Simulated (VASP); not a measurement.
Write the native input for VASP 6.6.1 that does the following.

| Item | Value |
| --- | --- |
| Task | single point |
| Functional | PBE |
| Potentials or basis | VASP PAW PBE potentials, release 64 (W_sv) |
| Cutoff | 400 eV |
| k mesh | 10 × 10 × 1 |
| Occupations | methfessel-paxton, width 0.1 eV |
| Spin | no spin polarisation |
| Dipole correction | yes |
| Further INCAR settings | ALGO = Normal; EDIFF = 1e-06; NBANDS = 36; NELMDL = -8 |

The structure of W lies in POSCAR:

```
W
1.0
    3.2288345954      0.0000000000      0.0000000000
    0.0000000000      3.2288345954      0.0000000000
    0.0000000000      0.0000000000     25.3684629111
W
4
Direct
    0.0000000000      0.5000000000      0.5624912491
    0.5000000000      0.0000000000      0.6203796516
    0.0000000000      0.5000000000      0.6858070785
    0.5000000000      0.0000000000      0.7392111635
```

The input as run:

INCAR

```
PREC = Accurate ; ENCUT = 400
EDIFF = 1E-6 ; ISMEAR = 1
SIGMA = 0.1 ; LREAL = False
LASPH = True ; NELM = 120
ALGO = Normal ; ISIF = 2
LWAVE = False ; LCHARG = False
LDIPOL = True ; IDIPOL = 3
DIPOL = 0.5 0.5 0.652 ; GGA = PE
NBANDS = 36 ; GGA_COMPAT = False
NELMDL = -8
```

KPOINTS

```
regular mesh
0
Gamma
  10 10 1
```

Potentials or basis: VASP PAW PBE potentials, release 64 (W_sv).

The run is started by

```sh
$ cat potpaw_PBE.64/W_sv/POTCAR > POTCAR
$ mpirun -np 1 vasp_std > vasp.out
```

Results of the run:

```
Largest force          : 1.759 eV/Å
Band gap on the k mesh : zero (bands 28 and 29 overlap by 1.65 eV)
```

Caveat: spin-orbit coupling is left out, which moves the levels of the heavy elements.

Wall time 6.3 min on 1 thread of Intel Xeon 8481C, with other jobs on the host, peak memory 0.33 GiB.
